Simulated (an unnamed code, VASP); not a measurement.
# Mg4C3 in VASP and in the unnamed code

INCAR

```
SYSTEM = Mg4C3
PREC     = Accurate       ! precision mode
ENCUT    = 600            ! plane-wave cutoff, eV
EDIFF    = 1E-7           ! SCF threshold, eV
ISMEAR   = 0              ! smearing method
SIGMA    = 0.1            ! smearing width, eV
LREAL    = .False.        ! projectors in reciprocal space
LASPH    = .True.         ! aspherical terms in the spheres
NELM     = 100            ! most SCF steps
ALGO     = Normal         ! electronic algorithm
ISIF     = 3              ! what is computed and relaxed
LWAVE    = .False.        ! write WAVECAR
LCHARG   = .False.        ! write CHGCAR
GGA      = PE             ! functional
IBRION   = 2              ! ionic algorithm
NSW      = 100            ! ionic steps
EDIFFG   = -0.01          ! ionic threshold
```

File KPOINTS:

```
Automatic mesh
0
Gamma
  9 9 8
  0 0 0
```

Contents of POSCAR:

```
Mg4C3
1.0
    4.5166546181      0.0000000000      0.0000000000
   -2.2583273091      3.9115376394      0.0000000000
    0.0000000000      0.0000000000      5.1104751252
Mg C
4 3
Direct
    0.0000000000      0.0000000000      0.2356587822
    0.0000000000      0.0000000000      0.7643412178
    0.3333333333      0.6666666667      0.5000000000
    0.6666666667      0.3333333333      0.5000000000
    0.5000000000      0.0000000000      0.0000000000
    0.0000000000      0.5000000000      0.0000000000
    0.5000000000      0.5000000000      0.0000000000
```

Input for the unnamed code:

```yaml
crystal:
  lattice:
    - [4.5166546181, 0.0, 0.0]
    - [-2.2583273091, 3.9115376394, 0.0]
    - [0.0, 0.0, 5.1104751252]
  atoms:
    - { symbol: Mg, position: [0.0, 0.0, 0.2356587822] }
    - { symbol: Mg, position: [0.0, 0.0, 0.7643412178] }
    - { symbol: Mg, position: [0.3333333333, 0.6666666667, 0.5] }
    - { symbol: Mg, position: [0.6666666667, 0.3333333333, 0.5] }
    - { symbol: C, position: [0.5, 0.0, 0.0] }
    - { symbol: C, position: [0.0, 0.5, 0.0] }
    - { symbol: C, position: [0.5, 0.5, 0.0] }
basis:
  ecutwfc: 420
kpoints:
  mp_grid: { grid: [9, 9, 8] }
hamiltonian:
  xc: pbe
scf:
  occupations: { method: gaussian, width: 0.1 }
output:
  forces: true
  stress: true
  eigenvalues: true
relax:
  adjacent_minimum: "off"
  f_tol: 0.01
  max_steps: 80
  cell: { stress_tol: 0.05 }
```

Change from the starting cell: species swapped into the Hf4Al3 type (P6/mmm, No. 191).

Alike in both runs: task relaxation of cell and atoms; functional PBE; k mesh 9 × 9 × 8; occupations gaussian, width 0.1 eV; no spin polarisation.

```csv
,VASP,unnamed code
version,VASP 6.6.1,unnamed code
potentials or method,"VASP PAW PBE potentials, release 64 (Mg, C), cutoff 600 eV","scalar-relativistic, plane waves, PAW"
valence electrons in the cell,20,52
```

```tsv
	VASP	unnamed code	unnamed code less VASP
gap on the k mesh at the Fermi level, each at its own relaxed structure (eV)	none	none	-
relaxed volume (Å³/atom)	12.76	12.79	+0.032
relaxed length of the cell vector where the two differ most (Å)	4.572	4.577	+0.0051
```

A gap of «none» marks a metal or a gap that the smearing closes. VASP's potentials hold 20 valence electrons a cell and the unnamed code's 52, so a difference there can come from the potentials and not from the codes.

Time and hardware:

|  | VASP | unnamed code |
| --- | --- | --- |
| wall time | not given | 51 s |
| run on | 1 core | 1 thread |
| processor | Intel Xeon Platinum 8375C (Ice Lake) | Intel Xeon 6975P-C (Granite Rapids) |
| launch command | `mpirun -np 1 vasp_std > vasp.out` | `dft run input.yaml --threads 1 --pin off --max-ram 2048MiB --backend cpu --events-out ev --progress --plain --runs-dir out` |

Each run was timed once on a shared host, so it is rough. The unnamed code's time covers its whole relaxation, of 9 steps. The unnamed code was a development build. These times show the scale of the cost.
